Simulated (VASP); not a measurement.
# AlCo (Pm-3m) in VASP: a series of runs

AlCo is run at these levels: PBE; tasks: single point.

Everything below comes from runs of VASP 6.6.1. Logs are shortened: lines on timing, memory, paths and dates and some standing lists are left out, and cuts for length are marked.

## Step 1: The cell of the first run

It takes space group Pm-3m (No. 221, cubic). The conventional cell has a = 2.768 Å, b = 2.768 Å, c = 2.768 Å, α = 90.00°, β = 90.00°, γ = 90.00°. Al (site symmetry m-3m) has 8 Co at 2.40 Å and 6 Al at 2.77 Å within 3.2 Å. Co (site symmetry m-3m) has 8 Al at 2.40 Å and 6 Co at 2.77 Å within 3.2 Å.

## Step 2: Single point, PBE, collinear spin, ferromagnetic start

Input file INCAR:

```
SYSTEM = AlCo
  PREC = Accurate
  ENCUT = 600
  EDIFF = 1E-6
  ISMEAR = -1
  SIGMA = 0.05
  LREAL = .FALSE.
  LASPH = .TRUE.
  NELM = 200
  ALGO = Normal
  ISIF = 2
  LWAVE = .FALSE.
  LCHARG = .FALSE.
  ISPIN = 2
  MAGMOM = 0 1.8
  LORBIT = 11
  LMAXMIX = 4
  GGA = PE
  NBANDS = 17
  GGA_COMPAT = .FALSE.
```

Input file KPOINTS:

```
Automatic mesh
0
G
  10 10 10
  0 0 0
```

Input file POSCAR:

```
AlCo
1.0
    2.7683620365      0.0000000000      0.0000000000
    0.0000000000      2.7683620365      0.0000000000
    0.0000000000      0.0000000000      2.7683620365
Al Co
1 1
Direct
    0.0000000000      0.0000000000      0.0000000000
    0.5000000000      0.5000000000      0.5000000000
```

Potentials or basis: VASP PAW PBE potentials, release 64 (Al, Co).

Command:

```console
cat potpaw_PBE.64/Al/POTCAR potpaw_PBE.64/Co/POTCAR > POTCAR
mpirun -np 1 vasp_std > vasp.out
```

OUTCAR:

```text
SYSTEM = AlCo
   PREC = Accurate
   ENCUT = 600
   EDIFF = 1E-6
   ISMEAR = -1
   LREAL = .FALSE.
   LASPH = .TRUE.
   NELM = 200
   ISIF = 2
   ISPIN = 2
   LORBIT = 11
   GGA = PE

 ion  position               nearest neighbor table
   1  0.000  0.000  0.000-   2 2.40   2 2.40   2 2.40   2 2.40   2 2.40   2 2.40   2 2.40   2 2.40

   2  0.500  0.500  0.500-   1 2.40   1 2.40   1 2.40   1 2.40   1 2.40   1 2.40   1 2.40   1 2.40

  LATTYP: Found a simple cubic cell.
 ALAT       =     2.7683620365

  Lattice vectors:

 A1 = (   2.7683620365,   0.0000000000,   0.0000000000)
 A2 = (   0.0000000000,   2.7683620365,   0.0000000000)
 A3 = (   0.0000000000,   0.0000000000,   2.7683620365)

Analysis of symmetry for initial positions (statically):
=====================================================================
 Subroutine PRICEL returns:
 Original cell was already a primitive cell.

 Routine SETGRP: Setting up the symmetry group for a
 simple cubic supercell.

 Subroutine GETGRP returns: Found 48 space group operations
 (whereof 48 operations were pure point group operations)
 out of a pool of 48 trial point group operations.

The static configuration has the point symmetry O_h .

Analysis of symmetry for dynamics (positions and initial velocities):
=====================================================================
 Subroutine PRICEL returns:
 Original cell was already a primitive cell.

 Routine SETGRP: Setting up the symmetry group for a
 simple cubic supercell.

 Subroutine GETGRP returns: Found 48 space group operations
 (whereof 48 operations were pure point group operations)
 out of a pool of 48 trial point group operations.

The dynamic configuration has the point symmetry O_h .

Analysis of structural, dynamic, and magnetic symmetry:
=====================================================================
 Subroutine PRICEL returns:
 Original cell was already a primitive cell.

 Routine SETGRP: Setting up the symmetry group for a
 simple cubic supercell.

 Subroutine GETGRP returns: Found 48 space group operations
 (whereof 48 operations were pure point group operations)
 out of a pool of 48 trial point group operations.

The overall configuration has the point symmetry O_h .

 Subroutine INISYM returns: Found 48 space group operations
 (whereof 48 operations are pure point group operations),
 and found     1 'primitive' translations

----------------------------------------------------------------------------------------

                                     Primitive cell

  volume of cell :      21.2163

  direct lattice vectors                    reciprocal lattice vectors
     2.768362037  0.000000000  0.000000000     0.361224430  0.000000000  0.000000000
     0.000000000  2.768362037  0.000000000     0.000000000  0.361224430  0.000000000
     0.000000000  0.000000000  2.768362037     0.000000000  0.000000000  0.361224430

  length of vectors
     2.768362037  2.768362037  2.768362037     0.361224430  0.361224430  0.361224430

  position of ions in fractional coordinates (direct lattice)
     0.000000000  0.000000000  0.000000000
     0.500000000  0.500000000  0.500000000

  ion indices of the primitive-cell ions
   primitive index   ion index
                 1           1
                 2           2

----------------------------------------------------------------------------------------

 KPOINTS: Automatic mesh

Automatic generation of k-mesh.
 Grid dimensions read from file:
 generate k-points for:   10   10   10

 Generating k-lattice:

  Cartesian coordinates                     Fractional coordinates (reciprocal lattice)
     0.036122443  0.000000000  0.000000000     0.100000000  0.000000000  0.000000000
     0.000000000  0.036122443  0.000000000     0.000000000  0.100000000  0.000000000
     0.000000000  0.000000000  0.036122443     0.000000000  0.000000000  0.100000000

  Length of vectors
     0.036122443  0.036122443  0.036122443

  Shift w.r.t. Gamma in fractional coordinates (k-lattice)
     0.000000000  0.000000000  0.000000000

 Subroutine IBZKPT returns following result:
 ===========================================

 Found     56 irreducible k-points:

 Following reciprocal coordinates:
            Coordinates               Weight
  0.000000  0.000000  0.000000      1.000000
  0.100000  0.000000  0.000000      6.000000
  0.200000  0.000000  0.000000      6.000000
  0.300000  0.000000  0.000000      6.000000
  0.400000  0.000000  0.000000      6.000000
  0.500000  0.000000  0.000000      3.000000
[... 16 lines left out ...]
  0.200000  0.100000  0.100000     24.000000
  0.300000  0.100000  0.100000     24.000000
 [... further k-points ...]
   k-points           NKPTS =     56   k-points in BZ     NKDIM =     56   number of bands    NBANDS=     17
   number of dos      NEDOS =    301   number of ions     NIONS =      2
   total plane-waves  NPLWV =  13824
   dimension x,y,z NGX =    24 NGY =   24 NGZ =   24
   dimension x,y,z NGXF=    48 NGYF=   48 NGZF=   48
   ions per type =               1   1
   NGX,Y,Z   is equivalent  to a cutoff of  14.41, 14.41, 14.41 a.u.
   NGXF,Y,Z  is equivalent  to a cutoff of  28.83, 28.83, 28.83 a.u.
 SYSTEM =  AlCo
   PREC   = accura    normal or accurate (medium, high low for compatibility)
   ISTART =      0    job   : 0-new  1-cont  2-samecut
   ICHARG =      2    charge: 1-file 2-atom 10-const
   ISPIN  =      2    spin polarized calculation?
   LNONCOLLINEAR =      F non collinear calculations
   LSORBIT =      F    spin-orbit coupling
   LASPH  =      T    aspherical Exc in radial PAW
   ENCUT  =  600.0 eV  44.10 Ry    6.64 a.u.   5.53  5.53  5.53*2*pi/ulx,y,z
   NELM   =    200;   NELMIN=  2; NELMDL= -5     # of ELM steps
   EDIFF  = 0.1E-05   stopping-criterion for ELM
   LREAL  =      F    real-space projection
   EDIFFG = 0.1E-04   stopping-criterion for IOM
   NSW    =      0    number of steps for IOM
   IBRION =     -1    ionic relax: 0-MD 1-quasi-New 2-CG
   NFREE  =      0    steps in history (QN), initial steepest desc. (CG)
   ISIF   =      2    stress and relaxation
   ISYM   =      2    0-nonsym 1-usesym 2-fastsym
   POTIM  = 0.5000    time-step for ionic-motion
   TEBEG  =    0.0;   TEEND  =   0.0 temperature during run
   PSTRESS=    0.0 pullay stress
   NELECT =      12.0000    total number of electrons
   NUPDOWN=      -1.0000    fix difference up-down
   EMIN   =  10.00;   EMAX   =-10.00  energy-range for DOS
   EFERMI =   0.00;   METHOD = LEGACY
   ISMEAR =    -1;   SIGMA  =   0.05  broadening in eV -4-tet -1-fermi 0-gaus
   EFERMI_NEDOS =   21; number of points for ismear=-14 and -15
   IALGO  =     38    algorithm
   IMIX   =      4    mixing-type and parameters
     AMIX     =   0.40;   BMIX     =  1.00
     AMIX_MAG =   1.60;   BMIX_MAG =  1.00
  volume/ion in A,a.u.               =      10.61        71.59
  Fermi-wavevector in a.u.,A,eV,Ry     =   1.353876  2.558455 24.939226  1.832981
  Thomas-Fermi vector in A             =   2.481095
   LORBIT       =     11    0 simple, 1 ext, 2 COOP (PROOUT), +10 PAW based schemes
   GGA     = PE    functional components
   LHFCALC =     F    Hartree Fock is set to
   AEXX    =    0.0000 exact exchange contribution
   IVDW    =     0    specifies the selected vdW correction
   LEPSILON=     F    determine dielectric tensor
   LRPA    =     F    only Hartree local field effects (RPA)
 spin polarized calculation
  energy-cutoff  :      600.00
  volume of cell :       21.22
 maximum number of plane-waves:       739
 NGX is ok and might be reduce to    24

 number of electron      12.0000003 magnetization      -0.0080336

 number of electron      12.0000003 magnetization       0.0000661

 Free energy of the ion-electron system (eV)
  ---------------------------------------------------
  ext. energy  EPLUGINS =         0.00000000
  ---------------------------------------------------
  free energy    TOTEN  =       -11.88414319 eV

  energy without entropy =      -11.87930517  energy(sigma->0) =      -11.88172418

 E-fermi :  11.7889     XC(G=0): -12.6963

 val. band max:       11.7374949105   @ k =   0.5000   0.4000   0.1000
 cond. band min:      11.8795304950   @ k =   0.5000   0.3000   0.0000
 fundamental gap:      0.1420355845
 Fermi energy:        11.7889235829

 spin component 1

 k-point     1 :       0.0000    0.0000    0.0000
  band No.  band energies     occupation
      1       0.1131      1.00000
      2       8.4117      1.00000
      3       8.4117      1.00000
      4      10.8343      1.00000
      5      10.8343      1.00000
      6      10.8343      1.00000
[... 9 lines left out ...]
     16      36.3504      0.00000
     17      36.3504      0.00000

 k-point     2 :       0.1000    0.0000    0.0000
  band No.  band energies     occupation
      1       0.3148      1.00000
      2       8.3945      1.00000
      3       8.4708      1.00000
      4      10.7232      1.00000
      5      10.7232      1.00000
      6      10.8464      1.00000
[... 9 lines left out ...]
     16      34.4985      0.00000
     17      37.3193      0.00000

 k-point     3 :       0.2000    0.0000    0.0000
  band No.  band energies     occupation
      1       0.9119      1.00000
      2       8.2314      1.00000
      3       8.6302      1.00000
      4      10.4545      1.00000
      5      10.4545      1.00000
      6      10.8783      1.00000
[... 392 lines left out ...]
 k-point    23 :       0.2000    0.1000    0.1000
  band No.  band energies     occupation
      1       1.3016      1.00000
      2       8.3748      1.00000
      3       8.6469      1.00000
      4      10.3120      1.00000
      5      10.3396      1.00000
      6      10.6622      1.00000
[... 9 lines left out ...]
     16      34.6363      0.00000
     17      36.4206      0.00000

 k-point    24 :       0.3000    0.1000    0.1000
  band No.  band energies     occupation
      1       2.2524      1.00000
      2       7.7857      1.00000
      3       8.8641      1.00000
      4      10.0000      1.00000
      5      10.1129      1.00000
      6      10.7083      1.00000
[... 9 lines left out ...]
     16      34.1683      0.00000
     17      35.1131      0.00000

 [... further k-points ...]

 spin component 2

 k-point     1 :       0.0000    0.0000    0.0000
  band No.  band energies     occupation
      1       0.1131      1.00000
      2       8.4119      1.00000
      3       8.4119      1.00000
      4      10.8343      1.00000
      5      10.8343      1.00000
      6      10.8343      1.00000
[... 9 lines left out ...]
     16      36.3503      0.00000
     17      36.3503      0.00000

 k-point     2 :       0.1000    0.0000    0.0000
  band No.  band energies     occupation
      1       0.3147      1.00000
      2       8.3947      1.00000
      3       8.4709      1.00000
      4      10.7232      1.00000
      5      10.7232      1.00000
      6      10.8464      1.00000
[... 9 lines left out ...]
     16      34.4985      0.00000
     17      37.3196      0.00000

 k-point     3 :       0.2000    0.0000    0.0000
  band No.  band energies     occupation
      1       0.9119      1.00000
      2       8.2315      1.00000
      3       8.6303      1.00000
      4      10.4545      1.00000
      5      10.4545      1.00000
      6      10.8783      1.00000
[... 392 lines left out ...]
 k-point    23 :       0.2000    0.1000    0.1000
  band No.  band energies     occupation
      1       1.3015      1.00000
      2       8.3749      1.00000
      3       8.6471      1.00000
      4      10.3120      1.00000
      5      10.3396      1.00000
      6      10.6622      1.00000
[... 9 lines left out ...]
     16      34.6362      0.00000
     17      36.4206      0.00000

 k-point    24 :       0.3000    0.1000    0.1000
  band No.  band energies     occupation
      1       2.2524      1.00000
      2       7.7857      1.00000
      3       8.8642      1.00000
      4      10.0000      1.00000
      5      10.1129      1.00000
      6      10.7083      1.00000
[... 9 lines left out ...]
     16      34.1682      0.00000
     17      35.1131      0.00000

 [... further k-points ...]

------------------------ aborting loop because EDIFF is reached ----------------------------------------

  FORCE on cell =-STRESS in cart. coord.  units (eV):
  Direction    XX          YY          ZZ          XY          YZ          ZX
  --------------------------------------------------------------------------------------
  -------------------------------------------------------------------------------------
  Total        2.5377180      2.5377180      2.5377180      0.0000000     -0.0000000     -0.0000000
  in kB      191.6396126    191.6396126    191.6396126      0.0000000     -0.0000000     -0.0000000
  external PRESSURE =     191.6396126 kB  Pullay stress =       0.0000000 kB

 VOLUME and BASIS-vectors are now :
 -----------------------------------------------------------------------------
  energy-cutoff  :      600.00
  volume of cell :       21.22
      direct lattice vectors                 reciprocal lattice vectors
     2.768362037  0.000000000  0.000000000     0.361224430  0.000000000  0.000000000
     0.000000000  2.768362037  0.000000000     0.000000000  0.361224430  0.000000000
     0.000000000  0.000000000  2.768362037     0.000000000  0.000000000  0.361224430

 POSITION                                       TOTAL-FORCE (eV/Angst)
 -----------------------------------------------------------------------------------
      0.00000      0.00000      0.00000         0.000000      0.000000      0.000000
      1.38418      1.38418      1.38418         0.000000      0.000000      0.000000
 -----------------------------------------------------------------------------------
    total drift:                                0.000000     -0.000000     -0.000000

  FREE ENERGIE OF THE ION-ELECTRON SYSTEM (eV)
  ---------------------------------------------------
  free  energy   TOTEN  =       -11.8841431913 eV

  energy  without entropy=      -11.8793051745  energy(sigma->0) =      -11.88172418

 total charge

# of ion       s       p       d       tot
------------------------------------------
    1        0.407   0.470   0.000   0.877
    2        0.469   0.586   7.573   8.629
--------------------------------------------------
tot          0.876   1.056   7.573   9.505

 magnetization (x)

# of ion       s       p       d       tot
------------------------------------------
    1       -0.000  -0.000   0.000  -0.000
    2       -0.000  -0.000   0.000   0.000
--------------------------------------------------
tot         -0.000  -0.000   0.000   0.000
```

Run time: 37 s. Hardware: 1 thread of Intel Xeon 8481C, shared host; peak memory 0.17 GiB.

What came out:

* Free energy: -11.8841 eV
* Pressure: 19.2 GPa
* Band gap on the k mesh: zero (filled and empty bands overlap)
* Net moment: 0.00 μB per cell
* Valence electrons inside the program's atomic spheres: Al 0.88; Co 8.63

Caveat: the cell stands under pressure; the moments typed at the start vanished in this run.

## Step 3: Single point, PBE, collinear spin, ferromagnetic start

This run uses another cell than the first one, of 11.50 Å³/atom.

Input file INCAR:

```
PREC = Accurate
ENCUT = 600
EDIFF = 1E-6
ISMEAR = -1
SIGMA = 0.05
LREAL = F
LASPH = T
NELM = 200
ALGO = Normal
ISIF = 2
LWAVE = F
LCHARG = T
ISPIN = 2
MAGMOM = 0 1.8
LORBIT = 11
LMAXMIX = 4
GGA = PE
LELF = T
LVHAR = T
NBANDS = 17
GGA_COMPAT = F
```

Input file KPOINTS:

```
regular mesh
0
Gamma
  10 10 10
```

Input file POSCAR:

```
AlCo
1.0
    2.8442450469      0.0000000000      0.0000000000
    0.0000000000      2.8442450469      0.0000000000
    0.0000000000      0.0000000000      2.8442450469
Al Co
1 1
Direct
    0.0000000000      0.0000000000      0.0000000000
    0.5000000000      0.5000000000      0.5000000000
```

Potentials or basis: VASP PAW PBE potentials, release 64 (Al, Co).

Command:

```console
cat potpaw_PBE.64/Al/POTCAR potpaw_PBE.64/Co/POTCAR > POTCAR
mpirun -np 1 vasp_std > vasp.out
```

It took 23 s on 1 thread of Intel Xeon (Emerald Rapids), shared host; peak memory 0.18 GiB.

Results (log left out):

```yaml
Free_energy: -11.9924 eV
Pressure: 1.4 GPa
Band_gap_on_the_k_mesh: zero (filled and empty bands overlap)
Net_moment: 0.00 μB per cell
Valence_electrons_inside_the_program's_atomic_spheres: Al 0.83; Co 8.46
```

Levels at points of the mesh, in eV from the Fermi level:
Spin up:
```
           k point  band 2  band 3  band 4  band 5  band 6  band 7  band 8  band 9  band 10  band 11
(0.00, 0.00, 0.00)   -2.98   -2.98   -0.84   -0.84   -0.84    6.01    6.01    6.01     8.77     8.77
(0.50, 0.00, 0.00)   -6.64   -2.38   -1.72   -1.72   -0.73    0.19    8.42   10.66    10.66    11.72
(0.50, 0.50, 0.00)   -3.07   -2.67   -2.67   -1.51   -1.51   -0.23    2.46    3.50    12.84    15.90
(0.50, 0.50, 0.50)   -3.95   -3.95   -0.20   -0.20    2.40    2.40    2.40    4.18     5.36     5.36
```
Spin down:
```csv
k point,band 4,band 5,band 6,band 7,band 8,band 9
"(0.00, 0.00, 0.00)",-0.84,-0.84,-0.84,6.01,6.01,6.01
"(0.50, 0.00, 0.00)",-1.72,-1.72,-0.73,0.19,8.42,10.66
"(0.50, 0.50, 0.00)",-2.67,-1.51,-1.51,-0.23,2.46,3.50
"(0.50, 0.50, 0.50)",-0.20,-0.20,2.40,2.40,2.40,4.18
```

Caveat: the moments typed at the start vanished in this run.

## Step 4: Single point, PBE, collinear spin, ferromagnetic start

This run uses another cell than the first one, of 11.80 Å³/atom.

Input file INCAR:

```
ALGO = Normal ; EDIFF = 1E-6
ENCUT = 600 ; GGA = PE
GGA_COMPAT = F ; ISIF = 2
ISMEAR = -1 ; ISPIN = 2
LASPH = T ; LCHARG = T
LELF = T ; LMAXMIX = 4
LORBIT = 11 ; LREAL = F
LVHAR = T ; LWAVE = F
MAGMOM = 0 1.8 ; NBANDS = 17
NELM = 200 ; PREC = Accurate
SIGMA = 0.05
```

Input file KPOINTS:

```
k-points
0
Gamma
  10 10 10
```

Input file POSCAR:

```
AlCo
1.0
    2.8686603617      0.0000000000      0.0000000000
    0.0000000000      2.8686603617      0.0000000000
    0.0000000000      0.0000000000      2.8686603617
Al Co
1 1
Direct
    0.0000000000      0.0000000000      0.0000000000
    0.5000000000      0.5000000000      0.5000000000
```

Command:

```console
cat potpaw_PBE.64/Al/POTCAR potpaw_PBE.64/Co/POTCAR > POTCAR
mpirun -np 1 vasp_std > vasp.out
```

It took 29 s on 1 thread of Intel Xeon 8481C, shared host; peak memory 0.18 GiB.

The run converged. Its results:

- Free energy: -11.9889 eV
- Pressure: -3.1 GPa
- Band gap on the k mesh: zero (filled and empty bands overlap)
- Net moment: 0.00 μB per cell
- Valence electrons inside the program's atomic spheres: Al 0.81; Co 8.41

Levels at points of the mesh, in eV from the Fermi level:
Spin up:
| k point | band 4 | band 5 | band 6 | band 7 | band 8 | band 9 |
| --- | --- | --- | --- | --- | --- | --- |
| (0.00, 0.00, 0.00) | -0.81 | -0.81 | -0.81 | 5.89 | 5.89 | 5.89 |
| (0.50, 0.00, 0.00) | -1.66 | -1.66 | -0.70 | 0.18 | 8.39 | 10.52 |
| (0.50, 0.50, 0.00) | -2.62 | -1.45 | -1.45 | -0.22 | 2.38 | 3.35 |
| (0.50, 0.50, 0.50) | -0.19 | -0.19 | 2.41 | 2.41 | 2.41 | 3.95 |
Spin down:
| k point | band 4 | band 5 | band 6 | band 7 | band 8 | band 9 |
| --- | --- | --- | --- | --- | --- | --- |
| (0.00, 0.00, 0.00) | -0.81 | -0.81 | -0.81 | 5.89 | 5.89 | 5.89 |
| (0.50, 0.00, 0.00) | -1.66 | -1.66 | -0.70 | 0.18 | 8.39 | 10.52 |
| (0.50, 0.50, 0.00) | -2.62 | -1.45 | -1.45 | -0.22 | 2.38 | 3.35 |
| (0.50, 0.50, 0.50) | -0.19 | -0.19 | 2.41 | 2.41 | 2.41 | 3.95 |

Caveat: the cell stands under tension; the moments typed at the start vanished in this run.

(Continued in part 2 of 2.)

The gap in the log of VASP goes by the Fermi energy; the results here count the filled bands.